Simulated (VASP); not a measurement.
# Cr (P6/mmm) in VASP: single point with PBE

Aim: the single point of Cr with PBE.

Everything below comes from runs of VASP 6.6.1. Logs are shortened: lines on timing, memory, paths and dates and some standing lists are left out, and cuts for length are marked.

### Step 1. The cell of the first run

The structure is hexagonal, space group P6/mmm (No. 191). The conventional cell has a = 2.517 Å, b = 2.517 Å, c = 2.238 Å, α = 90.00°, β = 90.00°, γ = 120.00°. Within 3.0 Å of Cr (site symmetry 6/mmm) lie 8 Cr at 2.24 to 2.52 Å.

This isn't the form of Cr at room conditions, which is bcc.

### Step 2. Single point, PBE

INCAR

```
PREC = Accurate
ENCUT = 700
EDIFF = 1E-6
ISMEAR = 0
SIGMA = 0.1
LREAL = F
LASPH = T
NELM = 120
ALGO = Normal
ISIF = 2
LWAVE = F
LCHARG = F
GGA = PE
NBANDS = 13
GGA_COMPAT = F
```

KPOINTS

```
Automatic mesh
0
Gamma
  27 27 24
```

POSCAR

```
Cr
1.0
    2.5171291376      0.0000000000      0.0000000000
   -1.2585645688      2.1798977778      0.0000000000
    0.0000000000      0.0000000000      2.2381721573
Cr
1
Direct
    0.0000000000      0.0000000000      0.0000000000
```

Potentials or basis: VASP PAW PBE potentials, release 64 (Cr_sv).

Command:

```console
> cat potpaw_PBE.64/Cr_sv/POTCAR > POTCAR
> mpirun -np 1 vasp_std > vasp.out
```

OUTCAR:

```text
PREC = Accurate
   ENCUT = 700
   EDIFF = 1E-6
   ISMEAR = 0
   LREAL = F
   LASPH = T
   NELM = 120
   ISIF = 2
   GGA = PE

 ion  position               nearest neighbor table
   1  0.000  0.000  0.000-

  LATTYP: Found a hexagonal cell.
 ALAT       =     2.5171291376
 C/A-ratio  =     0.8891765321

  Lattice vectors:

 A1 = (   2.5171291376,   0.0000000000,   0.0000000000)
 A2 = (  -1.2585645688,   2.1798977778,   0.0000000000)
 A3 = (   0.0000000000,   0.0000000000,   2.2381721573)

Analysis of symmetry for initial positions (statically):
=====================================================================
 Subroutine PRICEL returns:
 Original cell was already a primitive cell.

 Routine SETGRP: Setting up the symmetry group for a
 hexagonal supercell.

 Subroutine GETGRP returns: Found 24 space group operations
 (whereof 24 operations were pure point group operations)
 out of a pool of 24 trial point group operations.

The static configuration has the point symmetry D_6h.

Analysis of symmetry for dynamics (positions and initial velocities):
=====================================================================
 Subroutine PRICEL returns:
 Original cell was already a primitive cell.

 Routine SETGRP: Setting up the symmetry group for a
 hexagonal supercell.

 Subroutine GETGRP returns: Found 24 space group operations
 (whereof 24 operations were pure point group operations)
 out of a pool of 24 trial point group operations.

The dynamic configuration has the point symmetry D_6h.

 Subroutine INISYM returns: Found 24 space group operations
 (whereof 24 operations are pure point group operations),
 and found     1 'primitive' translations

----------------------------------------------------------------------------------------

                                     Primitive cell

  volume of cell :      12.2810

  direct lattice vectors                    reciprocal lattice vectors
     2.517129138  0.000000000  0.000000000     0.397277988  0.229368553  0.000000000
    -1.258564569  2.179897778  0.000000000     0.000000000  0.458737107  0.000000000
     0.000000000  0.000000000  2.238172157     0.000000000  0.000000000  0.446793155

  length of vectors
     2.517129138  2.517129138  2.238172157     0.458737107  0.458737107  0.446793155

  position of ions in fractional coordinates (direct lattice)
     0.000000000  0.000000000  0.000000000

  ion indices of the primitive-cell ions
   primitive index   ion index
                 1           1

----------------------------------------------------------------------------------------

 KPOINTS: Automatic mesh

Automatic generation of k-mesh.
 Grid dimensions read from file:
 generate k-points for:   27   27   24

 Generating k-lattice:

  Cartesian coordinates                     Fractional coordinates (reciprocal lattice)
     0.014714000  0.008495132  0.000000000     0.037037037  0.000000000  0.000000000
     0.000000000  0.016990263  0.000000000     0.000000000  0.037037037  0.000000000
     0.000000000  0.000000000  0.018616381     0.000000000  0.000000000  0.041666667

  Length of vectors
     0.016990263  0.016990263  0.018616381

  Shift w.r.t. Gamma in fractional coordinates (k-lattice)
     0.000000000  0.000000000  0.000000000

 Subroutine IBZKPT returns following result:
 ===========================================

 Found    975 irreducible k-points:

 Following reciprocal coordinates:
            Coordinates               Weight
  0.000000  0.000000  0.000000      1.000000
  0.037037 -0.000000  0.000000      6.000000
  0.074074 -0.000000  0.000000      6.000000
  0.111111 -0.000000  0.000000      6.000000
  0.148148 -0.000000  0.000000      6.000000
  0.185185 -0.000000  0.000000      6.000000
[... 16 lines left out ...]
  0.333333  0.037037  0.000000     12.000000
  0.370370  0.037037  0.000000     12.000000
 [... further k-points ...]
   k-points           NKPTS =    975   k-points in BZ     NKDIM =    975   number of bands    NBANDS=     13
   number of dos      NEDOS =    301   number of ions     NIONS =      1
   total plane-waves  NPLWV =  11520
   dimension x,y,z NGX =    24 NGY =   24 NGZ =   20
   dimension x,y,z NGXF=    48 NGYF=   48 NGZF=   40
   ions per type =               1
   NGX,Y,Z   is equivalent  to a cutoff of  15.85, 15.85, 14.86 a.u.
   NGXF,Y,Z  is equivalent  to a cutoff of  31.70, 31.70, 29.71 a.u.
 SYSTEM =  unknown system
   PREC   = accura    normal or accurate (medium, high low for compatibility)
   ISTART =      0    job   : 0-new  1-cont  2-samecut
   ICHARG =      2    charge: 1-file 2-atom 10-const
   ISPIN  =      1    spin polarized calculation?
   LNONCOLLINEAR =      F non collinear calculations
   LSORBIT =      F    spin-orbit coupling
   LASPH  =      T    aspherical Exc in radial PAW
   ENCUT  =  700.0 eV  51.45 Ry    7.17 a.u.   5.43  5.43  4.83*2*pi/ulx,y,z
   NELM   =    120;   NELMIN=  2; NELMDL= -5     # of ELM steps
   EDIFF  = 0.1E-05   stopping-criterion for ELM
   LREAL  =      F    real-space projection
   EDIFFG = 0.1E-04   stopping-criterion for IOM
   NSW    =      0    number of steps for IOM
   IBRION =     -1    ionic relax: 0-MD 1-quasi-New 2-CG
   NFREE  =      0    steps in history (QN), initial steepest desc. (CG)
   ISIF   =      2    stress and relaxation
   ISYM   =      2    0-nonsym 1-usesym 2-fastsym
   POTIM  = 0.5000    time-step for ionic-motion
   TEBEG  =    0.0;   TEEND  =   0.0 temperature during run
   PSTRESS=    0.0 pullay stress
   NELECT =      14.0000    total number of electrons
   NUPDOWN=      -1.0000    fix difference up-down
   EMIN   =  10.00;   EMAX   =-10.00  energy-range for DOS
   EFERMI =   0.00;   METHOD = LEGACY
   ISMEAR =     0;   SIGMA  =   0.10  broadening in eV -4-tet -1-fermi 0-gaus
   EFERMI_NEDOS =   21; number of points for ismear=-14 and -15
   IALGO  =     38    algorithm
   IMIX   =      4    mixing-type and parameters
     AMIX     =   0.40;   BMIX     =  1.00
     AMIX_MAG =   1.60;   BMIX_MAG =  1.00
  volume/ion in A,a.u.               =      12.28        82.88
  Fermi-wavevector in a.u.,A,eV,Ry     =   1.710169  3.231752 39.792680  2.924679
  Thomas-Fermi vector in A             =   2.788518
   LORBIT       =      0    0 simple, 1 ext, 2 COOP (PROOUT), +10 PAW based schemes
   GGA     = PE    functional components
   LHFCALC =     F    Hartree Fock is set to
   AEXX    =    0.0000 exact exchange contribution
   IVDW    =     0    specifies the selected vdW correction
   LEPSILON=     F    determine dielectric tensor
   LRPA    =     F    only Hartree local field effects (RPA)
 non-spin polarized calculation
 Gauss-broadening in eV      SIGMA  =   0.10
  energy-cutoff  :      700.00
  volume of cell :       12.28
 maximum number of plane-waves:       537
 NGX is ok and might be reduce to    24
   NGX = 11   NGY = 11   NGZ =  9

 number of electron      13.9999999 magnetization

 Free energy of the ion-electron system (eV)
  ---------------------------------------------------
  ext. energy  EPLUGINS =         0.00000000
  ---------------------------------------------------
  free energy    TOTEN  =        -8.85257431 eV

  energy without entropy =       -8.84510656  energy(sigma->0) =       -8.84884043

 E-fermi :  12.9766     XC(G=0): -13.2936

 val. band max:       12.9765667400   @ k =   0.0370  -0.0000   0.3750
 cond. band min:      12.9772814108   @ k =   0.2222  -0.0000   0.4583
 fundamental gap:      0.0007146708
 Fermi energy:        12.9766277132

 k-point     1 :       0.0000    0.0000    0.0000
  band No.  band energies     occupation
      1     -58.7233      2.00000
      2     -29.5445      2.00000
      3     -29.5445      2.00000
      4     -29.2920      2.00000
      5       5.4344      2.00000
      6       9.6951      2.00000
      7      12.3974      2.00000
      8      12.3974      2.00000
      9      15.6894      0.00000
     10      15.6894      0.00000
     11      31.7952      0.00000
     12      34.7280      0.00000
     13      38.2155      0.00000

 k-point     2 :       0.0370   -0.0000    0.0000
  band No.  band energies     occupation
      1     -58.7213      2.00000
      2     -29.5555      2.00000
      3     -29.5470      2.00000
      4     -29.2910      2.00000
      5       5.4858      2.00000
      6       9.7098      2.00000
      7      12.3609      2.00000
      8      12.4317      2.00000
      9      15.6662      0.00000
     10      15.6852      0.00000
     11      31.7625      0.00000
     12      34.8013      0.00000
     13      37.5683      0.00000

 k-point     3 :       0.0741   -0.0000    0.0000
  band No.  band energies     occupation
      1     -58.7156      2.00000
      2     -29.5878      2.00000
      3     -29.5542      2.00000
      4     -29.2880      2.00000
      5       5.6382      2.00000
      6       9.7532      2.00000
      7      12.2558      2.00000
      8      12.5337      2.00000
      9      15.5985      0.00000
     10      15.6728      0.00000
     11      31.6195      0.00000
     12      35.0190      0.00000
     13      36.5517      0.00000

 k-point     4 :       0.1111   -0.0000    0.0000
  band No.  band energies     occupation
      1     -58.7063      2.00000
      2     -29.6396      2.00000
      3     -29.5659      2.00000
      4     -29.2831      2.00000
      5       5.8867      2.00000
      6       9.8225      2.00000
      7      12.0955      2.00000
      8      12.7004      1.99991
      9      15.4915      0.00000
     10      15.6529      0.00000
     11      31.2394      0.00000
     12      35.3742      0.00000
     13      35.7128      0.00000

 k-point     5 :       0.1481   -0.0000    0.0000
  band No.  band energies     occupation
      1     -58.6940      2.00000
      2     -29.7078      2.00000
      3     -29.5813      2.00000
      4     -29.2765      2.00000
      5       6.2225      2.00000
      6       9.9125      2.00000
      7      11.9011      2.00000
      8      12.9268      1.51872
      9      15.3532      0.00000
     10      15.6268      0.00000
     11      30.5047      0.00000
     12      34.7262      0.00000
     13      35.2388      0.00000
[... 257 lines left out ...]
 k-point    22 :       0.2963    0.0370    0.0000
  band No.  band energies     occupation
      1     -58.6204      2.00000
      2     -30.1009      2.00000
      3     -29.6767      2.00000
      4     -29.2376      2.00000
      5       8.2944      2.00000
      6      10.2035      2.00000
      7      11.5524      2.00000
      8      14.4813      0.00000
      9      14.6052      0.00000
     10      15.4642      0.00000
     11      25.0488      0.00000
     12      30.4724      0.00000
     13      35.9089      0.00000

 k-point    23 :       0.3333    0.0370    0.0000
  band No.  band energies     occupation
      1     -58.6056      2.00000
      2     -30.1780      2.00000
      3     -29.6953      2.00000
      4     -29.2299      2.00000
      5       8.6312      2.00000
      6      10.2047      2.00000
      7      11.8150      2.00000
      8      14.4673      0.00000
      9      14.8419      0.00000
     10      15.4327      0.00000
     11      23.8661      0.00000
     12      29.8495      0.00000
     13      36.0196      0.00000

 k-point    24 :       0.3704    0.0370    0.0000
  band No.  band energies     occupation
      1     -58.5932      2.00000
      2     -30.2423      2.00000
      3     -29.7108      2.00000
      4     -29.2234      2.00000
      5       8.8317      2.00000
      6      10.2431      2.00000
      7      12.1700      2.00000
      8      14.3541      0.00000
      9      15.1662      0.00000
     10      15.4064      0.00000
     11      22.8115      0.00000
     12      29.3270      0.00000
     13      36.1213      0.00000

 [... further k-points ...]

------------------------ aborting loop because EDIFF is reached ----------------------------------------

  FORCE on cell =-STRESS in cart. coord.  units (eV):
  Direction    XX          YY          ZZ          XY          YZ          ZX
  --------------------------------------------------------------------------------------
  -------------------------------------------------------------------------------------
  Total       -0.0638959     -0.0638959     -0.0528496      0.0000000      0.0000000     -0.0000000
  in kB       -8.3358194     -8.3358194     -6.8947324      0.0000000      0.0000000     -0.0000000
  external PRESSURE =      -7.8554571 kB  Pullay stress =       0.0000000 kB

 VOLUME and BASIS-vectors are now :
 -----------------------------------------------------------------------------
  energy-cutoff  :      700.00
  volume of cell :       12.28
      direct lattice vectors                 reciprocal lattice vectors
     2.517129138  0.000000000  0.000000000     0.397277988  0.229368553  0.000000000
    -1.258564569  2.179897778  0.000000000     0.000000000  0.458737107  0.000000000
     0.000000000  0.000000000  2.238172157     0.000000000  0.000000000  0.446793155

 POSITION                                       TOTAL-FORCE (eV/Angst)
 -----------------------------------------------------------------------------------
      0.00000      0.00000      0.00000         0.000000      0.000000      0.000000
 -----------------------------------------------------------------------------------
    total drift:                                0.000000     -0.000000      0.000000

  FREE ENERGIE OF THE ION-ELECTRON SYSTEM (eV)
  ---------------------------------------------------
  free  energy   TOTEN  =        -8.8525743103 eV

  energy  without entropy=       -8.8451065565  energy(sigma->0) =       -8.84884043
```

Run time: 1.7 min. Hardware: 1 thread of Intel Xeon Platinum 8488C (Sapphire Rapids), shared host; peak memory 0.33 GiB.

Results:

* Free energy: -8.8526 eV
* Pressure: -0.8 GPa
* Band gap on the k mesh: zero (bands 7 and 8 overlap by 1.08 eV)

Caveat: the run has no spin polarisation. Spin polarisation is off, so any magnetic state and its effect on volume and gap are missing.
